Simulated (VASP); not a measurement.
Input of a VASP 6.6.1 run:

The input INCAR:

```
PREC     = Accurate       # precision mode
ENCUT    = 630            # plane-wave cutoff, eV
EDIFF    = 1E-7           # SCF threshold, eV
ISMEAR   = 0              # smearing method
SIGMA    = 0.1            # smearing width, eV
LREAL    = False          # projectors in reciprocal space
LASPH    = True           # aspherical terms in the spheres
NELM     = 120            # most SCF steps
ALGO     = Normal         # electronic algorithm
ISIF     = 3              # what is computed and relaxed
LWAVE    = False          # write WAVECAR
LCHARG   = False          # write CHGCAR
GGA      = PE             # functional
IBRION   = 2              # ionic algorithm
NSW      = 90             # ionic steps
EDIFFG   = -0.04          # ionic threshold
GGA_COMPAT= False        
NELMIN   = 4
```

Contents of KPOINTS:

```
regular mesh
0
Gamma
  6 6 4
```

POSCAR

```
AgCl
1.0
    2.4360977600     -2.4376579400      0.0000000000
    2.4360977600      2.4376579400      0.0000000000
    0.0000000000      0.0000000000      5.3800836500
Ag Cl
2 2
Direct
    0.7500000000      0.7500000000      0.4123970000
    0.5000000000      0.5000000000      0.0000000000
    0.2500000000      0.2500000000      0.5876030000
    0.0000000000      0.0000000000      0.0000000000
```

Potentials or basis: VASP PAW PBE potentials, release 64 (Ag_sv_GW, Cl).

Command:

```sh
$ cat potpaw_PBE.64/Ag_sv_GW/POTCAR potpaw_PBE.64/Cl/POTCAR > POTCAR
$ mpirun -np 1 vasp_std > vasp.out
```

(1) Estimate the band gap on the k mesh.

(2) Predict the relaxed cell.

(3) What does it give for the space group after relaxing (to 0.1 Å)?

(4) Estimate the relaxed volume.

Results:

(1) 0.96 eV (least direct gap 1.26 eV).

(2) a = 3.812 Å, b = 3.812 Å, c = 6.197 Å, α = 92.33°, β = 92.33°, γ = 85.24°.

(3) Cm (No. 8).

(4) 22.40 Å³/atom.

Caveat: the volume moved by over 15 % at a fixed basis, so the end points are rough.

The PBE cell relaxation behind this (4 atoms in its input) took 19 min of wall time on one MPI rank of Intel Xeon Platinum 8488C (Sapphire Rapids). The host was shared with other jobs.
